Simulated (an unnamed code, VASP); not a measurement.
# AlCo: VASP beside the unnamed code

INCAR

```
  PREC = Accurate
  ENCUT = 540
  EDIFF = 1E-6
  ISMEAR = 0
  SIGMA = 0.1
  LREAL = F
  LASPH = T
  NELM = 300
  ALGO = All
  ISIF = 2
  LWAVE = F
  LCHARG = F
  ISPIN = 2
  MAGMOM = 0 3
  LORBIT = 11
  LMAXMIX = 4
  GGA = PE
  NBANDS = 17
  GGA_COMPAT = F
  ISEARCH = 1
  KPAR = 4
```

KPOINTS

```
regular mesh
0
Gamma
  6 6 6
```

POSCAR

```
AlCo
1.0
    2.8194031700      0.0000000000      0.0000000000
    0.0000000000      2.8194031700      0.0000000000
    0.0000000000      0.0000000000      2.8194031700
Al Co
1 1
Direct
    0.0000000000      0.0000000000      0.0000000000
    0.5000000000      0.5000000000      0.5000000000
```

Input for the unnamed code:

```yaml
crystal:
  lattice:
    - [2.81940317, 0.0, 0.0]
    - [0.0, 2.81940317, 0.0]
    - [0.0, 0.0, 2.81940317]
  atoms:
    - { symbol: Al, position: [0.0, 0.0, 0.0] }
    - { symbol: Co, position: [0.5, 0.5, 0.5], spin: 3.0 }
basis:
  ecutwfc: 420
kpoints:
  mp_grid: { grid: [6, 6, 6] }
hamiltonian:
  xc: pbe
scf:
  occupations: { method: gaussian, width: 0.1 }
  lower_state_search: "off"
output:
  forces: true
  stress: true
  eigenvalues: true
  populations: true
magnetization:
  spin_polarized: true
```

Alike in both runs: task single point; functional PBE; k mesh 6 × 6 × 6; occupations gaussian, width 0.1 eV; collinear spin.

|  | VASP | unnamed code |
| --- | --- | --- |
| version | VASP 6.6.1 | unnamed code |
| potentials or method | VASP PAW PBE potentials, release 64 (Al, Co) | scalar-relativistic, plane waves, PAW |
| plane-wave cutoff (eV) | 540 | 420 |
| valence electrons in the cell | 12 | 20 |

The unnamed code gave:

- gap on the k mesh at the Fermi level (eV): none
- pressure (GPa): 7.0
- net moment per atom (μB): 0.03
- size of the moment on the site where the two differ most (μB): 0.08

Question: Which values does VASP return?

Answer: gap on the k mesh at the Fermi level (eV): none; pressure (GPa): 6.8; net moment per atom (μB): 0.03; size of the moment on the site where the two differ most (μB): 0.07.

Site moments also hang on the region over which each program counts them. A gap of «none» marks a metal or a gap that the smearing closes. VASP's potentials hold 12 valence electrons a cell and the unnamed code's 20, so a difference there can come from the potentials and not from the codes. The unnamed code's warnings: seeded moment not kept.

The k mesh is coarse, so the values compare programs but aren't converged.

Cost of the runs:

|  | VASP | unnamed code |
| --- | --- | --- |
| wall time | not given | 17 s |
| run on | 4 cores (one MPI rank each) | 1 thread |
| processor | Intel Xeon 6975P-C (Granite Rapids) | Intel Xeon at 2.5 GHz (Skylake/Cascade Lake) |
| launch command | `mpirun -np 4 vasp_std > vasp.out` | `dft run input.yaml --threads 1 --pin off --max-ram 2560MiB --backend cpu --events-out ev --progress --plain --runs-dir out` |

Each time is that of a single run on a shared host, so it is rough. A run may also have computed things that aren't shown. The unnamed code was a development build.
